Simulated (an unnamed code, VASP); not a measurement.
**Two plane-wave programs on SiO2**

```
Si O
1.0
     5.09391    0.00268   -0.01318
    -2.54463    4.41413    0.02033
    -0.01386    0.01711    5.56688
Si O
3 6
Direct
  0.99656 0.50716 0.83347
  0.49374 0.49510 0.16658
  0.50979 0.99788 0.49996
  0.77134 0.58775 0.98020
  0.18834 0.42067 0.01991
  0.80558 0.21790 0.65967
  0.22050 0.80273 0.67402
  0.42249 0.19341 0.31816
  0.59167 0.77739 0.34803
```

Change from the starting cell: cell x1, atoms moved at random (sigma 0.1 Å) and cell strained at random (1.5 %), then relaxed without symmetry.

Alike in both runs: functional PBE; k mesh 3 × 3 × 4; occupations gaussian, width 0.1 eV; no spin polarisation.

The unnamed code relaxed the structure, and its values are those at the end. VASP's run is a single point on that final structure, the one shown.

```csv
,VASP,unnamed code
version,VASP 6.6.1,unnamed code
potentials or method,"VASP PAW PBE potentials, release 64 (Si, O), cutoff 520 eV","scalar-relativistic, plane waves, PAW"
valence electrons in the cell,48,48
```

```tsv
	VASP	unnamed code	unnamed code less VASP
gap on the k mesh at the Fermi level (eV)	5.57	5.58	+0.001
least direct gap on the mesh (eV)	5.79	5.79	-0.001
pressure (GPa)	0.0	-0.1	-0.08
rms of the force components (eV/Å)	0.017	0.014	-0.0031
```

The k mesh is coarse, so the values compare programs but aren't converged.

Cost of the runs:

- unnamed code: 56 s of wall time on 1 thread of an Intel Xeon Platinum 8259CL (Skylake/Cascade Lake), started by `dft run input.yaml --threads 1 --pin off --max-ram 2560MiB --backend cpu --events-out ev --progress --plain --runs-dir out`.

Each run was timed once on a shared host, so it is rough. The unnamed code's time covers its whole relaxation, of 7 steps. The unnamed code was a development build.
